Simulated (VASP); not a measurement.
A run of VASP 6.6.1 is set up as follows.

File INCAR:

```
PREC = Accurate
ENCUT = 750
EDIFF = 1E-6
ISMEAR = 0
SIGMA = 0.1
LREAL = F
LASPH = T
NELM = 200
ALGO = Normal
ISIF = 2
LWAVE = F
LCHARG = F
ISPIN = 2
MAGMOM = 0 0 0 0 0 1
LORBIT = 11
GGA = PE
NBANDS = 24
GGA_COMPAT = F
```

Contents of KPOINTS:

```
Automatic mesh
0
Gamma
  6 6 1
```

File POSCAR:

```
LiAl4O
1.0
    2.6488649800      0.0000000000      0.0000000000
   -1.3244324900      2.2939843600      0.0000000000
    0.0000000000      0.0000000000     18.1674323100
Li Al O
1 4 1
Direct
    0.0000000000      0.0000000000      0.4512646800
    0.6666666700      0.3333333300      0.5238521700
    0.0000000000      0.0000000000      0.0776229500
    0.0000000000      0.0000000000      0.2236593100
    0.6666666700      0.3333333300      0.3785826000
    0.6666666700      0.3333333300      0.1506222900
```

Potentials or basis: VASP PAW PBE potentials, release 64 (Li_sv, Al, O).

Launch:

```console
$ cat potpaw_PBE.64/Li_sv/POTCAR potpaw_PBE.64/Al/POTCAR potpaw_PBE.64/O/POTCAR > POTCAR
$ mpirun -np 1 vasp_std > vasp.out
```

Problem. Estimate the net moment.

Solution. 0.14 μB per cell.

Problem. Estimate the largest force.

Solution. 5.920 eV/Å.

Forces on the atoms (eV/Å):
```
Li   0.000  0.000 -0.349
Al   0.000  0.000  5.843
Al   0.000  0.000 -2.740
Al   0.000  0.000  3.175
Al   0.000  0.000 -5.920
O    0.000  0.000 -0.008
```

Caveat: the k points lie up to 0.46 Å⁻¹ apart; there is no dipole correction, which matters where the two faces differ.

The PBE single point behind this (6 atoms in its input) needed 2.2 min of wall time on one MPI rank of virtual AMD Turin. The host was shared with other jobs.
